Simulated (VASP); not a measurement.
# CsRb2CrF6 (Fm-3m) in VASP: single point with PBE

Aim: the single point of CsRb2CrF6 with PBE.

All numbers are computed with VASP 6.6.1; they aren't measurements. Logs are shortened: lines on timing, memory, paths and dates and some standing lists are left out, and cuts for length are marked.

**1. The cell of the first run**

It takes space group Fm-3m (No. 225, cubic). The conventional cell has a = 8.910 Å, b = 8.910 Å, c = 8.910 Å, α = 90.00°, β = 90.00°, γ = 90.00°. F (site symmetry 4mm) has 1 Cr at 1.96 Å and 1 Cs at 2.49 Å within 2.6 Å. Rb (site symmetry -43m) has 12 F at 3.16 Å and 4 Cs at 3.86 Å and 4 Cr at 3.86 Å within 4.2 Å. Within 3.3 Å of Cs (site symmetry m-3m) lie 6 F at 2.49 Å. Within 2.6 Å of Cr (site symmetry m-3m) lie 6 F at 1.96 Å.

**2. Single point, PBE**

File INCAR:

```
SYSTEM = CsRb2CrF6
PREC = Accurate
ENCUT = 520
EDIFF = 1E-6
ISMEAR = -1
SIGMA = 0.0879
LREAL = .False.
LASPH = .True.
NELM = 80
ALGO = Normal
ISIF = 2
LWAVE = .False.
LCHARG = .False.
GGA = PE
NBANDS = 52
```

File KPOINTS:

```
regular mesh
0
Gamma
  4 4 4
  0 0 0
```

File POSCAR:

```
CsRb2CrF6
1.0
    0.0000000000      4.4551410000      4.4551410000
    4.4551410000      0.0000000000      4.4551410000
    4.4551410000      4.4551410000      0.0000000000
F Rb Cs Cr
6 2 1 1
Direct
    0.7800000000      0.2200000000      0.2200000000
    0.2200000000      0.7800000000      0.2200000000
    0.2200000000      0.7800000000      0.7800000000
    0.7800000000      0.2200000000      0.7800000000
    0.2200000000      0.2200000000      0.7800000000
    0.7800000000      0.7800000000      0.2200000000
    0.2500000000      0.2500000000      0.2500000000
    0.7500000000      0.7500000000      0.7500000000
    0.5000000000      0.5000000000      0.5000000000
    0.0000000000      0.0000000000      0.0000000000
```

Potentials or basis: VASP PAW PBE potentials, release 64 (F, Rb_sv, Cs_sv, Cr_pv).

Launch:

```
$ cat potpaw_PBE.64/F/POTCAR potpaw_PBE.64/Rb_sv/POTCAR potpaw_PBE.64/Cs_sv/POTCAR potpaw_PBE.64/Cr_pv/POTCAR > POTCAR
$ mpirun -np 1 vasp_std > vasp.out
```

OUTCAR:

```text
SYSTEM = CsRb2CrF6
   PREC = Accurate
   ENCUT = 520
   EDIFF = 1E-6
   ISMEAR = -1
   LREAL = .False.
   LASPH = .True.
   NELM = 80
   ISIF = 2
   GGA = PE

 ion  position               nearest neighbor table
   1  0.780  0.220  0.220-  10 1.96   9 2.49   7 3.16   8 3.16   8 3.16   7 3.16
   2  0.220  0.780  0.220-  10 1.96   9 2.49   7 3.16   8 3.16   8 3.16   7 3.16
   3  0.220  0.780  0.780-  10 1.96   9 2.49   8 3.16   8 3.16   7 3.16   7 3.16
   4  0.780  0.220  0.780-  10 1.96   9 2.49   8 3.16   8 3.16   7 3.16   7 3.16
   5  0.220  0.220  0.780-  10 1.96   9 2.49   7 3.16   8 3.16   8 3.16   7 3.16
   6  0.780  0.780  0.220-  10 1.96   9 2.49   8 3.16   8 3.16   7 3.16   7 3.16
   7  0.250  0.250  0.250-   1 3.16   4 3.16   6 3.16   2 3.16   3 3.16   6 3.16   3 3.16   4 3.16
                             5 3.16   1 3.16   2 3.16   5 3.16  10 3.86  10 3.86  10 3.86   9 3.86
   8  0.750  0.750  0.750-   3 3.16   4 3.16   6 3.16   1 3.16   2 3.16   6 3.16   1 3.16   4 3.16
                             5 3.16   2 3.16   3 3.16   5 3.16   9 3.86  10 3.86  10 3.86   9 3.86
   9  0.500  0.500  0.500-   1 2.49   2 2.49   3 2.49   4 2.49   5 2.49   6 2.49   7 3.86   7 3.86
                             7 3.86   8 3.86   8 3.86   8 3.86   8 3.86   7 3.86
  10  0.000  0.000  0.000-   1 1.96   2 1.96   3 1.96   4 1.96   5 1.96   6 1.96   8 3.86   8 3.86
                             8 3.86   7 3.86   7 3.86   7 3.86   8 3.86   7 3.86

  LATTYP: Found a face centered cubic cell.
 ALAT       =     8.9102820000

  Lattice vectors:

 A1 = (   0.0000000000,   4.4551410000,   4.4551410000)
 A2 = (   4.4551410000,   0.0000000000,   4.4551410000)
 A3 = (   4.4551410000,   4.4551410000,   0.0000000000)

Analysis of symmetry for initial positions (statically):
=====================================================================
 Subroutine PRICEL returns:
 Original cell was already a primitive cell.

 Routine SETGRP: Setting up the symmetry group for a
 face centered cubic supercell.

 Subroutine GETGRP returns: Found 48 space group operations
 (whereof 48 operations were pure point group operations)
 out of a pool of 48 trial point group operations.

The static configuration has the point symmetry O_h .

Analysis of symmetry for dynamics (positions and initial velocities):
=====================================================================
 Subroutine PRICEL returns:
 Original cell was already a primitive cell.

 Routine SETGRP: Setting up the symmetry group for a
 face centered cubic supercell.

 Subroutine GETGRP returns: Found 48 space group operations
 (whereof 48 operations were pure point group operations)
 out of a pool of 48 trial point group operations.

The dynamic configuration has the point symmetry O_h .

 Subroutine INISYM returns: Found 48 space group operations
 (whereof 48 operations are pure point group operations),
 and found     1 'primitive' translations

----------------------------------------------------------------------------------------

                                     Primitive cell

  volume of cell :     176.8538

  direct lattice vectors                    reciprocal lattice vectors
     0.000000000  4.455141000  4.455141000    -0.112229894  0.112229894  0.112229894
     4.455141000  0.000000000  4.455141000     0.112229894 -0.112229894  0.112229894
     4.455141000  4.455141000  0.000000000     0.112229894  0.112229894 -0.112229894

  length of vectors
     6.300520824  6.300520824  6.300520824     0.194387878  0.194387878  0.194387878

  position of ions in fractional coordinates (direct lattice)
     0.780000000  0.220000000  0.220000000
     0.220000000  0.780000000  0.220000000
     0.220000000  0.780000000  0.780000000
     0.780000000  0.220000000  0.780000000
     0.220000000  0.220000000  0.780000000
     0.780000000  0.780000000  0.220000000
     0.250000000  0.250000000  0.250000000
     0.750000000  0.750000000  0.750000000
     0.500000000  0.500000000  0.500000000
     0.000000000  0.000000000  0.000000000

  ion indices of the primitive-cell ions
   primitive index   ion index
                 1           1
                 2           2
                 3           3
                 4           4
                 5           5
                 6           6
                 7           7
                 8           8
                 9           9
                10          10

----------------------------------------------------------------------------------------

 KPOINTS: regular mesh

Automatic generation of k-mesh.
 Grid dimensions read from file:
 generate k-points for:    4    4    4

 Generating k-lattice:

  Cartesian coordinates                     Fractional coordinates (reciprocal lattice)
    -0.028057473  0.028057473  0.028057473     0.250000000  0.000000000  0.000000000
     0.028057473 -0.028057473  0.028057473     0.000000000  0.250000000  0.000000000
     0.028057473  0.028057473 -0.028057473     0.000000000  0.000000000  0.250000000

  Length of vectors
     0.048596969  0.048596969  0.048596969

  Shift w.r.t. Gamma in fractional coordinates (k-lattice)
     0.000000000  0.000000000  0.000000000

 Subroutine IBZKPT returns following result:
 ===========================================

 Found      8 irreducible k-points:

 Following reciprocal coordinates:
            Coordinates               Weight
  0.000000  0.000000  0.000000      1.000000
  0.250000  0.000000  0.000000      8.000000
  0.500000  0.000000  0.000000      4.000000
  0.250000  0.250000  0.000000      6.000000
  0.500000  0.250000  0.000000     24.000000
 -0.250000  0.250000  0.000000     12.000000
  0.500000  0.500000  0.000000      3.000000
 -0.250000  0.500000  0.250000      6.000000
   k-points           NKPTS =      8   k-points in BZ     NKDIM =      8   number of bands    NBANDS=     52
   number of dos      NEDOS =    301   number of ions     NIONS =     10
   total plane-waves  NPLWV = 110592
   dimension x,y,z NGX =    48 NGY =   48 NGZ =   48
   dimension x,y,z NGXF=    96 NGYF=   96 NGZF=   96
   ions per type =               6   2   1   1
   NGX,Y,Z   is equivalent  to a cutoff of  12.67, 12.67, 12.67 a.u.
   NGXF,Y,Z  is equivalent  to a cutoff of  25.33, 25.33, 25.33 a.u.
 SYSTEM =  CsRb2CrF6
   PREC   = accura    normal or accurate (medium, high low for compatibility)
   ISTART =      0    job   : 0-new  1-cont  2-samecut
   ICHARG =      2    charge: 1-file 2-atom 10-const
   ISPIN  =      1    spin polarized calculation?
   LNONCOLLINEAR =      F non collinear calculations
   LSORBIT =      F    spin-orbit coupling
   LASPH  =      T    aspherical Exc in radial PAW
   ENCUT  =  520.0 eV  38.22 Ry    6.18 a.u.  11.71 11.71 11.71*2*pi/ulx,y,z
   NELM   =     80;   NELMIN=  2; NELMDL= -5     # of ELM steps
   EDIFF  = 0.1E-05   stopping-criterion for ELM
   LREAL  =      F    real-space projection
   EDIFFG = 0.1E-04   stopping-criterion for IOM
   NSW    =      0    number of steps for IOM
   IBRION =     -1    ionic relax: 0-MD 1-quasi-New 2-CG
   NFREE  =      0    steps in history (QN), initial steepest desc. (CG)
   ISIF   =      2    stress and relaxation
   ISYM   =      2    0-nonsym 1-usesym 2-fastsym
   POTIM  = 0.5000    time-step for ionic-motion
   TEBEG  =    0.0;   TEEND  =   0.0 temperature during run
   PSTRESS=    0.0 pullay stress
   NELECT =      81.0000    total number of electrons
   NUPDOWN=      -1.0000    fix difference up-down
   EMIN   =  10.00;   EMAX   =-10.00  energy-range for DOS
   EFERMI =   0.00;   METHOD = LEGACY
   ISMEAR =    -1;   SIGMA  =   0.09  broadening in eV -4-tet -1-fermi 0-gaus
   EFERMI_NEDOS =   21; number of points for ismear=-14 and -15
   IALGO  =     38    algorithm
   IMIX   =      4    mixing-type and parameters
     AMIX     =   0.40;   BMIX     =  1.00
     AMIX_MAG =   1.60;   BMIX_MAG =  1.00
  volume/ion in A,a.u.               =      17.69       119.35
  Fermi-wavevector in a.u.,A,eV,Ry     =   1.261920  2.384682 21.666479  1.592441
  Thomas-Fermi vector in A             =   2.395354
   LORBIT       =      0    0 simple, 1 ext, 2 COOP (PROOUT), +10 PAW based schemes
   GGA     = PE    functional components
   LHFCALC =     F    Hartree Fock is set to
   AEXX    =    0.0000 exact exchange contribution
   IVDW    =     0    specifies the selected vdW correction
   LEPSILON=     F    determine dielectric tensor
   LRPA    =     F    only Hartree local field effects (RPA)
 non-spin polarized calculation
  energy-cutoff  :      520.00
  volume of cell :      176.85
 maximum number of plane-waves:      4801
 NGX is ok and might be reduce to    48
   NGX = 23   NGY = 23   NGZ = 23

 number of electron      81.0000018 magnetization

 Free energy of the ion-electron system (eV)
  ---------------------------------------------------
  ext. energy  EPLUGINS =         0.00000000
  ---------------------------------------------------
  free energy    TOTEN  =       -47.46695505 eV

  energy without entropy =      -47.10805657  energy(sigma->0) =      -47.28750581

 E-fermi :   2.4790     XC(G=0):  -9.0950

 val. band max:        2.4774035881   @ k =  -0.2500   0.2500   0.0000
 cond. band min:       2.4809799684   @ k =  -0.2500   0.2500   0.0000
 fundamental gap:      0.0035763803
 Fermi energy:         2.4789802263

 k-point     1 :       0.0000    0.0000    0.0000
  band No.  band energies     occupation
      1     -41.4954      2.00000
      2     -41.4954      2.00000
      3     -41.4954      2.00000
      4     -24.8392      2.00000
      5     -24.8004      2.00000
      6     -21.8145      2.00000
[... 44 lines left out ...]
     51       8.4845      0.00000
     52       8.4845      0.00000
[... 383 lines left out ...]
     51       8.4949      0.00000
     52       9.1710      0.00000

------------------------ aborting loop because EDIFF is reached ----------------------------------------

  FORCE on cell =-STRESS in cart. coord.  units (eV):
  Direction    XX          YY          ZZ          XY          YZ          ZX
  --------------------------------------------------------------------------------------
  -------------------------------------------------------------------------------------
  Total        6.8639101      6.8639101      6.8639101      0.0000000      0.0000000      0.0000000
  in kB       62.1824480     62.1824480     62.1824480      0.0000000      0.0000000      0.0000000
  external PRESSURE =      62.1824480 kB  Pullay stress =       0.0000000 kB

 VOLUME and BASIS-vectors are now :
 -----------------------------------------------------------------------------
  energy-cutoff  :      520.00
  volume of cell :      176.85
      direct lattice vectors                 reciprocal lattice vectors
     0.000000000  4.455141000  4.455141000    -0.112229894  0.112229894  0.112229894
     4.455141000  0.000000000  4.455141000     0.112229894 -0.112229894  0.112229894
     4.455141000  4.455141000  0.000000000     0.112229894  0.112229894 -0.112229894

 POSITION                                       TOTAL-FORCE (eV/Angst)
 -----------------------------------------------------------------------------------
      1.96026      4.45514      4.45514        -1.896064      0.000000      0.000000
      4.45514      1.96026      4.45514        -0.000000     -1.896064      0.000000
      6.95002      4.45514      4.45514         1.896064      0.000000      0.000000
      4.45514      6.95002      4.45514        -0.000000      1.896064      0.000000
      4.45514      4.45514      1.96026        -0.000000      0.000000     -1.896064
      4.45514      4.45514      6.95002        -0.000000      0.000000      1.896064
      2.22757      2.22757      2.22757        -0.000000      0.000000      0.000000
      6.68271      6.68271      6.68271        -0.000000      0.000000      0.000000
      4.45514      4.45514      4.45514        -0.000000      0.000000      0.000000
      0.00000      0.00000      0.00000        -0.000000      0.000000      0.000000
 -----------------------------------------------------------------------------------
    total drift:                                0.000000      0.000000     -0.000000

  FREE ENERGIE OF THE ION-ELECTRON SYSTEM (eV)
  ---------------------------------------------------
  free  energy   TOTEN  =       -47.4669550495 eV

  energy  without entropy=      -47.1080565698  energy(sigma->0) =      -47.28750581
```

It took 3.5 min on 1 thread of Intel Xeon 8259CL, shared host; peak memory 0.36 GiB.

What came out:

- Free energy: -47.4670 eV
- Pressure: 6.2 GPa
- Largest force: 1.896 eV/Å
- Band gap on the k mesh: zero (an odd number of electrons rules out a gap without spin polarisation)

Forces on the atoms (eV/Å):
```
F   -1.896  0.000  0.000
F    0.000 -1.896  0.000
F    1.896  0.000  0.000
F    0.000  1.896  0.000
F    0.000  0.000 -1.896
F    0.000  0.000  1.896
Rb   0.000  0.000  0.000
Rb   0.000  0.000  0.000
Cs   0.000  0.000  0.000
Cr   0.000  0.000  0.000
```

Levels at points of the mesh, in eV from the Fermi level:
```
           k point  band 37  band 38  band 39  band 40  band 41  band 42  band 43  band 44
(0.00, 0.00, 0.00)    -4.02    -4.02    -4.02    -0.06    -0.06    -0.06     1.70     1.70
(0.50, 0.00, 0.00)    -4.55    -4.23    -4.23     0.01     0.01     0.02     2.02     2.02
(0.50, 0.50, 0.00)    -3.76    -3.76    -3.60    -0.08     0.04     0.04     1.72     1.80
```

Caveat: the cell stands under pressure; spin-orbit coupling is left out, which moves the levels of the heavy elements; an odd number of electrons without spin polarisation forces a metal; a magnetic or distorted state may lie lower; the run has no spin polarisation; semilocal functionals often make such compounds metallic where correlation or magnetic order opens a gap, which also shifts bond lengths.
